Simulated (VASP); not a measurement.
Te2Mo:

```xyz
6
Lattice="3.5182 0.0000 0.0000 -1.7591 3.0469 0.0000 0.0000 0.0000 13.9736" Properties=species:S:1:pos:R:3 pbc="T T T"
Te    0.0000    2.0312    8.6776
Te    1.7591    1.0156    1.6908
Te    0.0000    2.0312   12.2828
Te    1.7591    1.0156    5.2960
Mo    0.0000    2.0312    3.4934
Mo    1.7591    1.0156   10.4802
```

```yaml
Program: VASP 6.6.1
Task: relaxation of cell and atoms
Functional: r2SCAN
Potentials_or_basis: VASP PAW PBE potentials, release 64 (Te, Mo_sv)
Cutoff: 600 eV
k_mesh: 12 × 12 × 2
Occupations: fermi-dirac, width 0.02 eV
Spin: no spin polarisation
```

At the start: pressure 2.3 GPa; volume 24.96 Å³/atom.

Problem. Where does the relaxation end?

Solution. Over 16 steps the energy falls by 13.0 meV/atom and the volume is 27.01 Å³/atom (+8.2 %); space group P6_3/mmc (No. 194, to 0.1 Å) before and after.

The path:
```csv
step,energy change (eV),largest force (eV/Å),pressure (GPa),volume (Å³)
1,0.0000,0.0526,2.34,149.79
2,0.0050,0.6523,-2.55,157.83
3,-0.0273,0.3496,-0.14,153.57
4,-0.0436,0.1677,0.00,154.90
5,-0.0453,0.0917,0.06,155.45
6,-0.0542,0.0748,0.07,156.19
7,-0.0712,0.0267,0.14,158.31
8,-0.0749,0.0681,0.54,162.49
9,-0.0771,0.0446,0.42,161.15
10,-0.0571,0.3137,-1.86,165.95
11,-0.0780,0.0176,0.01,161.96
12,-0.0780,0.0163,0.01,161.94
13,-0.0778,0.0149,0.22,161.55
14,-0.0780,0.0143,0.03,161.92
15,-0.0780,0.0206,0.01,162.17
16,-0.0782,0.0057,0.03,162.06
```

Final structure:
```xyz
6
Lattice="3.5635 0.0000 0.0000 -1.7818 3.0861 0.0000 0.0000 0.0000 14.7362" Properties=species:S:1:pos:R:3 pbc="T T T"
Te    0.0000    2.0574    9.2612
Te    1.7818    1.0287    1.8931
Te    0.0000    2.0574   12.8432
Te    1.7818    1.0287    5.4751
Mo    0.0000    2.0574    3.6841
Mo    1.7818    1.0287   11.0522
```

Caveat: the PAW data sets were made with another functional, which shifts forces and pressure a little.

The r2SCAN cell relaxation behind this (6 atoms in its input) took 66 min of wall time on 4 MPI ranks of virtual AMD Turin. Launch command: `mpirun -np 4 vasp_std > vasp.out`. The host was shared, so the time is rough.
